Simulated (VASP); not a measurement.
# Li3ZrO: single point with PBE

Crystal: Li3ZrO.

```xyz
10
Lattice="3.2272 0.0000 0.0000 0.0000 3.2272 0.0000 0.0000 0.0000 15.0628" Properties=species:S:1:pos:R:3 pbc="T T T"
Li    1.6136    1.6136    7.5314
Li    0.0000    0.0000    7.5314
Li    1.6136    0.0000    3.2377
Li    0.0000    1.6136   11.8251
Li    1.6136    0.0000   10.0075
Li    0.0000    1.6136    5.0553
Zr    1.6136    0.0000   13.9603
Zr    0.0000    1.6136    1.1025
O     1.6136    0.0000    1.2812
O     0.0000    1.6136   13.7816
```

```json
{
 "Program": "VASP 6.6.1",
 "Task": "single point",
 "Functional": "PBE",
 "Potentials or basis": "VASP PAW PBE potentials, release 64 (Li_sv, Zr_sv, O)",
 "Cutoff": "750 eV",
 "k mesh": "10 × 10 × 2",
 "Occupations": "gaussian, width 0.1 eV",
 "Spin": "no spin polarisation",
 "Dipole correction": "no",
 "Further INCAR settings": "ALGO = Normal; EDIFF = 1e-06; NBANDS = 38"
}
```

```json
{"Pressure": "-0.1 GPa", "Largest force": "0.017 eV/Å", "Band gap on the k mesh": "zero (bands 27 and 28 overlap by 2.36 eV)"}
```

Forces on the atoms (eV/Å):
```
Li   0.000  0.000  0.000
Li   0.000  0.000  0.000
Li   0.000  0.000 -0.002
Li   0.000  0.000  0.002
Li   0.000  0.000 -0.002
Li   0.000  0.000  0.002
Zr   0.000  0.000 -0.017
Zr   0.000  0.000  0.017
O    0.000  0.000  0.007
O    0.000  0.000 -0.007
```

Levels at points of the mesh, in eV from the Fermi level:
```
           k point  band 23  band 24  band 25  band 26  band 27  band 28  band 29  band 30  band 31  band 32
(0.00, 0.00, 0.00)    -3.53    -3.28    -2.80    -2.32    -1.53    -0.94     0.23     0.23     0.32     1.27
(0.50, 0.00, 0.00)    -1.06    -1.06    -0.80    -0.80     0.21     0.21     0.58     0.58     1.87     1.87
(0.50, 0.50, 0.00)    -2.78    -2.78     0.14     0.14     0.83     0.83     1.75     1.75     1.92     1.92
(0.00, 0.00, 0.50)    -3.48    -3.28    -3.02    -1.74    -1.57    -1.53     0.23     0.23     0.74     1.46
(0.50, 0.00, 0.50)    -1.02    -1.02    -0.87    -0.87     0.29     0.29     0.55     0.55     1.87     1.87
(0.50, 0.50, 0.50)    -2.78    -2.78     0.14     0.14     0.84     0.84     1.75     1.75     1.91     1.91
```

It took 6.7 min on 1 thread of Oxide Virtual Turin-like Processor, with other jobs on the host, peak memory 0.53 GiB.
